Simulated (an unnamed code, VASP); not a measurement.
# BAs in VASP and in the unnamed code

File INCAR:

```
PREC = Accurate
ENCUT = 500
EDIFF = 1E-6
ISMEAR = -1
SIGMA = 0.1
LREAL = False
LASPH = True
NELM = 120
ALGO = Normal
ISIF = 2
LWAVE = False
LCHARG = True
GGA = PE
LELF = True
LVHAR = True
NBANDS = 11
GGA_COMPAT = False
```

The input KPOINTS:

```
Automatic mesh
0
Gamma
  9 9 9
```

POSCAR

```
BAs
1.0
    0.0000000000      2.4479270000      2.4479270000
    2.4479270000      0.0000000000      2.4479270000
    2.4479270000      2.4479270000      0.0000000000
As B
1 1
Direct
    0.2500000000      0.2500000000      0.2500000000
    0.0000000000      0.0000000000      0.0000000000
```

Input for the unnamed code:

```yaml
crystal:
  lattice:
    - [0.0, 2.447927, 2.447927]
    - [2.447927, 0.0, 2.447927]
    - [2.447927, 2.447927, 0.0]
  atoms:
    - { symbol: As, position: [0.25, 0.25, 0.25] }
    - { symbol: B, position: [0.0, 0.0, 0.0] }
  symmetry: { tolerance: 0.0003 }
kpoints:
  mp_grid: { grid: [9, 9, 9], shift: [0, 0, 0] }
  band_path:
    path:
      - [0.0, 0.0, 0.0]
      - [-0.5, -0.5, 0.0]
      - [-0.375, -0.375, 0.25]
      - [-0.375, 0.0, 0.375]
      - [0.0, 0.0, 0.0]
      - [0.0, 0.0, 0.5]
      - [-0.5, -0.25, 0.25]
      - [-0.5, -0.5, 0.0]
    npoints: 8
magnetization:
  spin_polarized: false
scf:
  occupations: { method: fermi_dirac }
  lower_state_search: "off"
  max_iter: 200
hamiltonian:
  pseudopotentials: { kind: paw }
  xc: pbe
basis:
  ecutwfc: 420
  fft_grid_basis: typed
output:
  forces: true
  stress: true
  eigenvalues: true
  bader: true
  populations: true
  elf: true
  write_potential: true
  volumetric_format: npy
  dos:
    e_range: [-12, 8]
    de: 0.05
    projected: { site_lists: { As: [As], B: [B] } }
checkpoint:
  read: saved_state
```

Alike in both runs: task single point; functional PBE; k mesh 9 × 9 × 9; no spin polarisation.

|  | VASP | unnamed code |
| --- | --- | --- |
| version | VASP 6.6.1 | unnamed code |
| potentials or method | VASP PAW PBE potentials, release 64 (As, B), cutoff 500 eV | PAW plane waves |
| occupations | fermi-dirac, width 0.1 eV | fermi-dirac |
| valence electrons in the cell | 8 | 18 |

The unnamed code gave:

- pressure (GPa): -6.3

Q: Which values does VASP return?

A: Pressure (GPa): -5.8.

VASP's potentials hold 8 valence electrons a cell and the unnamed code's 18, so a difference there can come from the potentials and not from the codes.
